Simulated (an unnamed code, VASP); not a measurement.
**One calculation of CdF2, two programs**

```
Cd F
1.0
     0.00000    2.55709    2.50646
     2.55709    0.00000    2.50646
     2.55709    2.55709    0.00000
Cd F
1 2
Cartesian
  0.0000 0.0000 0.0000
  1.2785 1.2785 1.2532
  3.8356 3.8356 3.7597
```

Alike in both runs: task single point; functional PBEsol; k mesh 8 × 8 × 8; occupations gaussian, width 0.05 eV; no spin polarisation.

|  | VASP | unnamed code |
| --- | --- | --- |
| version | VASP 6.6.1 | unnamed code |
| potentials or method | VASP PAW PBE potentials, release 64 (Cd, F) | scalar-relativistic, plane waves, PAW |
| plane-wave cutoff (eV) | 520 | 520 |
| valence electrons in the cell | 26 | 34 |

VASP gave:

| Item | Value |
| --- | --- |
| gap on the k mesh at the Fermi level (eV) | 3.50 |
| least direct gap on the mesh (eV) | 3.69 |

Q: What did the unnamed code give for the same quantities?

A: gap on the k mesh at the Fermi level (eV): 3.55; least direct gap on the mesh (eV): 3.74.

VASP's potentials were made for PBE, not for PBEsol. With one functional, cell and mesh, what is left measures potentials, basis and numerics. VASP's potentials hold 26 valence electrons a cell and the unnamed code's 34, so a difference there can come from the potentials and not from the codes.

Cost of the runs:

|  | VASP | unnamed code |
| --- | --- | --- |
| wall time | not given | 2.8 s |
| run on | 1 core | 1 thread |
| processor | Intel Xeon Platinum 8259CL (Skylake/Cascade Lake) | Arm Neoverse V1 |
| launch command | `mpirun -np 1 vasp_std > vasp.out` | `dft run input.yaml --threads 1 --pin off --max-ram 2048MiB --backend cpu --events-out ev --progress --plain --runs-dir out` |

Each time is that of a single run on a shared host, so it is rough. A time includes anything else that the run computed. The unnamed code was a development build. These times show the scale of the cost.
